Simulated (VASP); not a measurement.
# PtSe2 (R-3m) in VASP: a series of runs

PtSe2 is run at these levels: LDA, r2SCAN, PBE; tasks: single point.

All numbers are computed with VASP 6.6.1; they aren't measurements. Logs are shortened: lines on timing, memory, paths and dates and some standing lists are left out, and cuts for length are marked.

### 1 The cell of the first run

The structure is trigonal, space group R-3m (No. 166). Conventional cell: a = 3.691 Å, b = 3.691 Å, c = 17.282 Å, α = 90.00°, β = 90.00°, γ = 120.00°. Pt (site symmetry -3m) has 6 Se at 2.51 Å within 3.3 Å. Within 3.4 Å of Se (site symmetry 3m) lie 3 Pt at 2.51 Å and 3 Se at 3.40 Å.

### 2 Single point, LDA

Contents of INCAR:

```
ALGO = Normal
EDIFF = 1E-6
ENCUT = 500
GGA_COMPAT = False
ISIF = 2
ISMEAR = 0
LASPH = True
LCHARG = True
LELF = True
LREAL = False
LVHAR = True
LWAVE = False
NBANDS = 18
NELM = 120
PREC = Accurate
SIGMA = 0.01
```

Contents of KPOINTS:

```
k-points
0
Gamma
  4 4 4
```

Contents of POSCAR:

```
PtSe2
1.0
    1.8457016919      1.0656163687      5.7607123393
   -1.8457016919      1.0656163687      5.7607123393
    0.0000000000     -2.1312327373      5.7607123393
Pt Se
1 2
Direct
    0.0000000000      0.0000000000      0.0000000000
    0.2567812155      0.2567812155      0.2567812155
    0.7432187845      0.7432187845      0.7432187845
```

Potentials or basis: VASP PAW LDA potentials, release 64 (Pt, Se).

On the command line:

```bash
cat potpaw_LDA.64/Pt/POTCAR potpaw_LDA.64/Se/POTCAR > POTCAR
mpirun -np 1 vasp_std > vasp.out
```

OUTCAR:

```text
EDIFF = 1E-6
   ENCUT = 500
   ISIF = 2
   ISMEAR = 0
   LASPH = True
   LREAL = False
   NELM = 120
   PREC = Accurate

 ion  position               nearest neighbor table
   1  0.000  0.000  0.000-   3 2.51   2 2.51   3 2.51   3 2.51   2 2.51   2 2.51
   2  0.257  0.257  0.257-   1 2.51   1 2.51   1 2.51
   3  0.743  0.743  0.743-   1 2.51   1 2.51   1 2.51

  LATTYP: Found a trigonal (rhomboedric) cell.
 ALAT       =     6.1423089825
 COS(alpha) =     0.8194116635

  Lattice vectors:

 A1 = (   1.8457016919,   1.0656163687,   5.7607123393)
 A2 = (  -1.8457016919,   1.0656163687,   5.7607123393)
 A3 = (   0.0000000000,  -2.1312327373,   5.7607123393)

Analysis of symmetry for initial positions (statically):
=====================================================================
 Subroutine PRICEL returns:
 Original cell was already a primitive cell.

 Routine SETGRP: Setting up the symmetry group for a
 trigonal (rhombohedral) supercell.

 Subroutine GETGRP returns: Found 12 space group operations
 (whereof 12 operations were pure point group operations)
 out of a pool of 12 trial point group operations.

The static configuration has the point symmetry D_3d.

Analysis of symmetry for dynamics (positions and initial velocities):
=====================================================================
 Subroutine PRICEL returns:
 Original cell was already a primitive cell.

 Routine SETGRP: Setting up the symmetry group for a
 trigonal (rhombohedral) supercell.

 Subroutine GETGRP returns: Found 12 space group operations
 (whereof 12 operations were pure point group operations)
 out of a pool of 12 trial point group operations.

The dynamic configuration has the point symmetry D_3d.

 Subroutine INISYM returns: Found 12 space group operations
 (whereof 12 operations are pure point group operations),
 and found     1 'primitive' translations

----------------------------------------------------------------------------------------

                                     Primitive cell

  volume of cell :      67.9814

  direct lattice vectors                    reciprocal lattice vectors
     1.845701692  1.065616369  5.760712339     0.270899681  0.156404004  0.057863214
    -1.845701692  1.065616369  5.760712339    -0.270899681  0.156404004  0.057863214
     0.000000000 -2.131232737  5.760712339     0.000000000 -0.312808008  0.057863214

  length of vectors
     6.142308983  6.142308983  6.142308983     0.318114761  0.318114761  0.318114761

  position of ions in fractional coordinates (direct lattice)
     0.000000000  0.000000000  0.000000000
     0.256781215  0.256781215  0.256781215
     0.743218785  0.743218785  0.743218785

  ion indices of the primitive-cell ions
   primitive index   ion index
                 1           1
                 2           2
                 3           3

----------------------------------------------------------------------------------------

 KPOINTS: k-points

Automatic generation of k-mesh.
 Grid dimensions read from file:
 generate k-points for:    4    4    4

 Generating k-lattice:

  Cartesian coordinates                     Fractional coordinates (reciprocal lattice)
     0.067724920  0.039101001  0.014465804     0.250000000  0.000000000  0.000000000
    -0.067724920  0.039101001  0.014465804     0.000000000  0.250000000  0.000000000
     0.000000000 -0.078202002  0.014465804     0.000000000  0.000000000  0.250000000

  Length of vectors
     0.079528690  0.079528690  0.079528690

  Shift w.r.t. Gamma in fractional coordinates (k-lattice)
     0.000000000  0.000000000  0.000000000

 Subroutine IBZKPT returns following result:
 ===========================================

 Found     13 irreducible k-points:

 Following reciprocal coordinates:
            Coordinates               Weight
  0.000000  0.000000  0.000000      1.000000
  0.250000 -0.000000 -0.000000      6.000000
  0.500000 -0.000000 -0.000000      3.000000
  0.250000  0.250000 -0.000000      6.000000
  0.500000  0.250000 -0.000000     12.000000
 -0.250000  0.250000  0.000000      6.000000
  0.500000  0.500000 -0.000000      3.000000
  0.250000  0.250000  0.250000      2.000000
  0.500000  0.250000  0.250000      6.000000
 -0.250000  0.250000  0.250000      6.000000
  0.500000  0.500000  0.250000      6.000000
 -0.250000  0.500000  0.250000      6.000000
  0.500000  0.500000  0.500000      1.000000
   k-points           NKPTS =     13   k-points in BZ     NKDIM =     13   number of bands    NBANDS=     18
   number of dos      NEDOS =    301   number of ions     NIONS =      3
   total plane-waves  NPLWV = 110592
   dimension x,y,z NGX =    48 NGY =   48 NGZ =   48
   dimension x,y,z NGXF=    96 NGYF=   96 NGZF=   96
   ions per type =               1   2
   NGX,Y,Z   is equivalent  to a cutoff of  12.99, 12.99, 12.99 a.u.
   NGXF,Y,Z  is equivalent  to a cutoff of  25.98, 25.98, 25.98 a.u.
 SYSTEM =  unknown system
   PREC   = accura    normal or accurate (medium, high low for compatibility)
   ISTART =      0    job   : 0-new  1-cont  2-samecut
   ICHARG =      2    charge: 1-file 2-atom 10-const
   ISPIN  =      1    spin polarized calculation?
   LNONCOLLINEAR =      F non collinear calculations
   LSORBIT =      F    spin-orbit coupling
   LASPH  =      T    aspherical Exc in radial PAW
   ENCUT  =  500.0 eV  36.75 Ry    6.06 a.u.  11.20 11.20 11.20*2*pi/ulx,y,z
   NELM   =    120;   NELMIN=  2; NELMDL= -5     # of ELM steps
   EDIFF  = 0.1E-05   stopping-criterion for ELM
   LREAL  =      F    real-space projection
   EDIFFG = 0.1E-04   stopping-criterion for IOM
   NSW    =      0    number of steps for IOM
   IBRION =     -1    ionic relax: 0-MD 1-quasi-New 2-CG
   NFREE  =      0    steps in history (QN), initial steepest desc. (CG)
   ISIF   =      2    stress and relaxation
   ISYM   =      2    0-nonsym 1-usesym 2-fastsym
   POTIM  = 0.5000    time-step for ionic-motion
   TEBEG  =    0.0;   TEEND  =   0.0 temperature during run
   PSTRESS=    0.0 pullay stress
   NELECT =      22.0000    total number of electrons
   NUPDOWN=      -1.0000    fix difference up-down
   EMIN   =  10.00;   EMAX   =-10.00  energy-range for DOS
   EFERMI =   0.00;   METHOD = LEGACY
   ISMEAR =     0;   SIGMA  =   0.01  broadening in eV -4-tet -1-fermi 0-gaus
   EFERMI_NEDOS =   21; number of points for ismear=-14 and -15
   IALGO  =     38    algorithm
   IMIX   =      4    mixing-type and parameters
     AMIX     =   0.40;   BMIX     =  1.00
     AMIX_MAG =   1.60;   BMIX_MAG =  1.00
  volume/ion in A,a.u.               =      22.66       152.92
  Fermi-wavevector in a.u.,A,eV,Ry     =   1.123964  2.123984 17.188177  1.263295
  Thomas-Fermi vector in A             =   2.260633
   LORBIT       =      0    0 simple, 1 ext, 2 COOP (PROOUT), +10 PAW based schemes
   GGA     = CA    functional components
   LHFCALC =     F    Hartree Fock is set to
   AEXX    =    0.0000 exact exchange contribution
   IVDW    =     0    specifies the selected vdW correction
   LEPSILON=     F    determine dielectric tensor
   LRPA    =     F    only Hartree local field effects (RPA)
 non-spin polarized calculation
 Gauss-broadening in eV      SIGMA  =   0.01
  energy-cutoff  :      500.00
  volume of cell :       67.98
 maximum number of plane-waves:      1743
 NGX is ok and might be reduce to    48
   NGX = 23   NGY = 23   NGZ = 23

 number of electron      22.0000001 magnetization

 Free energy of the ion-electron system (eV)
  ---------------------------------------------------
  ext. energy  EPLUGINS =         0.00000000
  ---------------------------------------------------
  free energy    TOTEN  =       -16.91748118 eV

  energy without entropy =      -16.91748118  energy(sigma->0) =      -16.91748118

 E-fermi :   4.9069     XC(G=0): -10.2442

 val. band max:        4.8279502376   @ k =   0.0000   0.0000   0.0000
 cond. band min:       5.1307298686   @ k =   0.5000   0.2500   0.2500
 fundamental gap:      0.3027796309
 Fermi energy:         4.9069371581

 k-point     1 :       0.0000    0.0000    0.0000
  band No.  band energies     occupation
      1     -10.0268      2.00000
      2      -7.9248      2.00000
      3      -1.5325      2.00000
      4      -0.9673      2.00000
      5      -0.9673      2.00000
      6       1.3047      2.00000
[... 10 lines left out ...]
     17      12.3751      0.00000
     18      15.4900      0.00000

 k-point     2 :       0.2500   -0.0000   -0.0000
  band No.  band energies     occupation
      1      -9.3798      2.00000
      2      -8.0346      2.00000
      3      -1.0800      2.00000
      4      -0.6716      2.00000
      5      -0.5067      2.00000
      6       0.1456      2.00000
[... 10 lines left out ...]
     17      13.7916      0.00000
     18      14.3796      0.00000

 k-point     3 :       0.5000   -0.0000   -0.0000
  band No.  band energies     occupation
      1      -8.4904      2.00000
      2      -8.1764      2.00000
      3      -1.8888      2.00000
      4      -0.5661      2.00000
      5      -0.1416      2.00000
      6       0.5062      2.00000
[... 10 lines left out ...]
     17      14.4784      0.00000
     18      14.8857      0.00000

 k-point     4 :       0.2500    0.2500   -0.0000
  band No.  band energies     occupation
      1      -9.3434      2.00000
      2      -8.0906      2.00000
      3      -0.9015      2.00000
      4      -0.7065      2.00000
      5      -0.6632      2.00000
      6       0.1852      2.00000
[... 10 lines left out ...]
     17      14.1081      0.00000
     18      14.1273      0.00000

 k-point     5 :       0.5000    0.2500   -0.0000
  band No.  band energies     occupation
      1      -8.4847      2.00000
      2      -8.1905      2.00000
      3      -1.3040      2.00000
      4      -0.7478      2.00000
      5      -0.2812      2.00000
      6       0.2153      2.00000
[... 10 lines left out ...]
     17      13.3731      0.00000
     18      13.8889      0.00000

 k-point     6 :      -0.2500    0.2500    0.0000
  band No.  band energies     occupation
      1      -8.5310      2.00000
      2      -8.1489      2.00000
      3      -1.2573      2.00000
      4      -0.5975      2.00000
      5      -0.2288      2.00000
      6       0.2521      2.00000
[... 10 lines left out ...]
     17      14.1622      0.00000
     18      14.3799      0.00000

 k-point     7 :       0.5000    0.5000   -0.0000
  band No.  band energies     occupation
      1      -8.3881      2.00000
      2      -8.2640      2.00000
      3      -2.1477      2.00000
      4      -0.5054      2.00000
      5       0.0183      2.00000
      6       0.4001      2.00000
[... 10 lines left out ...]
     17      13.0201      0.00000
     18      13.5286      0.00000

 k-point     8 :       0.2500    0.2500    0.2500
  band No.  band energies     occupation
      1      -9.9336      2.00000
      2      -8.1235      2.00000
      3      -1.0929      2.00000
      4      -0.9569      2.00000
      5      -0.9569      2.00000
      6       1.3057      2.00000
[... 10 lines left out ...]
     17      12.6057      0.00000
     18      14.2664      0.00000

 k-point     9 :       0.5000    0.2500    0.2500
  band No.  band energies     occupation
      1      -9.2598      2.00000
      2      -8.2102      2.00000
      3      -1.2329      2.00000
      4      -0.6444      2.00000
      5      -0.2347      2.00000
      6       0.2314      2.00000
[... 10 lines left out ...]
     17      13.7540      0.00000
     18      14.2724      0.00000

 k-point    10 :      -0.2500    0.2500    0.2500
  band No.  band energies     occupation
      1      -8.4493      2.00000
      2      -8.2102      2.00000
      3      -2.0245      2.00000
      4      -0.5364      2.00000
      5      -0.1002      2.00000
      6       0.5151      2.00000
[... 10 lines left out ...]
     17      12.9747      0.00000
     18      13.7708      0.00000

 k-point    11 :       0.5000    0.5000    0.2500
  band No.  band energies     occupation
      1      -9.2105      2.00000
      2      -8.2784      2.00000
      3      -1.1334      2.00000
      4      -0.6357      2.00000
      5      -0.4313      2.00000
      6       0.3582      2.00000
[... 10 lines left out ...]
     17      13.9708      0.00000
     18      14.0005      0.00000

 k-point    12 :      -0.2500    0.5000    0.2500
  band No.  band energies     occupation
      1      -8.4171      2.00000
      2      -8.2534      2.00000
      3      -1.3500      2.00000
      4      -0.8921      2.00000
      5      -0.3002      2.00000
      6       0.1813      2.00000
[... 10 lines left out ...]
     17      12.9244      0.00000
     18      14.8603      0.00000

 k-point    13 :       0.5000    0.5000    0.5000
  band No.  band energies     occupation
      1      -9.8210      2.00000
      2      -8.3343      2.00000
      3      -0.9464      2.00000
      4      -0.9464      2.00000
      5      -0.5487      2.00000
      6       1.3070      2.00000
[... 10 lines left out ...]
     17      12.8686      0.00000
     18      13.4869      0.00000

------------------------ aborting loop because EDIFF is reached ----------------------------------------

  FORCE on cell =-STRESS in cart. coord.  units (eV):
  Direction    XX          YY          ZZ          XY          YZ          ZX
  --------------------------------------------------------------------------------------
  -------------------------------------------------------------------------------------
  Total       -0.9609305     -0.9609305     -1.5446280      0.0000000     -0.0000000      0.0000000
  in kB      -22.6471065    -22.6471065    -36.4036267      0.0000000     -0.0000000      0.0000000
  external PRESSURE =     -27.2326132 kB  Pullay stress =       0.0000000 kB

 VOLUME and BASIS-vectors are now :
 -----------------------------------------------------------------------------
  energy-cutoff  :      500.00
  volume of cell :       67.98
      direct lattice vectors                 reciprocal lattice vectors
     1.845701692  1.065616369  5.760712339     0.270899681  0.156404004  0.057863214
    -1.845701692  1.065616369  5.760712339    -0.270899681  0.156404004  0.057863214
     0.000000000 -2.131232737  5.760712339     0.000000000 -0.312808008  0.057863214

 POSITION                                       TOTAL-FORCE (eV/Angst)
 -----------------------------------------------------------------------------------
      0.00000      0.00000      0.00000         0.000000      0.000000      0.000000
      0.00000      0.00000      4.43773         0.000000      0.000000      0.315133
      0.00000      0.00000     12.84441         0.000000     -0.000000     -0.315133
 -----------------------------------------------------------------------------------
    total drift:                               -0.000000      0.000000     -0.000000

  FREE ENERGIE OF THE ION-ELECTRON SYSTEM (eV)
  ---------------------------------------------------
  free  energy   TOTEN  =       -16.9174811772 eV

  energy  without entropy=      -16.9174811772  energy(sigma->0) =      -16.91748118
```

It took 37 s on 1 thread of AMD EPYC 7R43 (Zen 3), shared host; peak memory 0.21 GiB.

Results:

| Quantity | Value |
| --- | --- |
| Free energy | -16.9175 eV |
| Pressure | -2.7 GPa |
| Largest force | 0.315 eV/Å |
| Band gap on the k mesh | 0.30 eV (least direct gap 0.68 eV) |

Forces on the atoms (eV/Å):
```
Pt   0.000  0.000  0.000
Se   0.000  0.000  0.315
Se   0.000  0.000 -0.315
```

Levels at points of the mesh, in eV from the valence-band top:
| k point | band 7 | band 8 | band 9 | band 10 | band 11 | band 12 | band 13 | band 14 | band 15 | band 16 |
| --- | --- | --- | --- | --- | --- | --- | --- | --- | --- | --- |
| (0.00, 0.00, 0.00) | -3.52 | -2.12 | -0.50 | -0.50 | 0.00 | 2.27 | 2.27 | 4.10 | 4.54 | 7.55 |
| (0.50, 0.00, 0.00) | -2.93 | -2.92 | -2.55 | -2.46 | -2.29 | 1.29 | 1.81 | 4.97 | 5.52 | 7.95 |
| (0.50, 0.50, 0.00) | -3.06 | -2.93 | -2.61 | -2.54 | -1.75 | 2.36 | 2.37 | 3.21 | 5.09 | 7.73 |
| (0.50, 0.50, 0.50) | -3.52 | -2.35 | -1.61 | -0.69 | -0.69 | 2.46 | 2.46 | 5.01 | 6.07 | 8.04 |

Caveat: the k points lie up to 0.50 Å⁻¹ apart; spin-orbit coupling is left out, which moves the levels of the heavy elements. A k mesh can miss the band edges.

(Continued in part 2 of 2.)
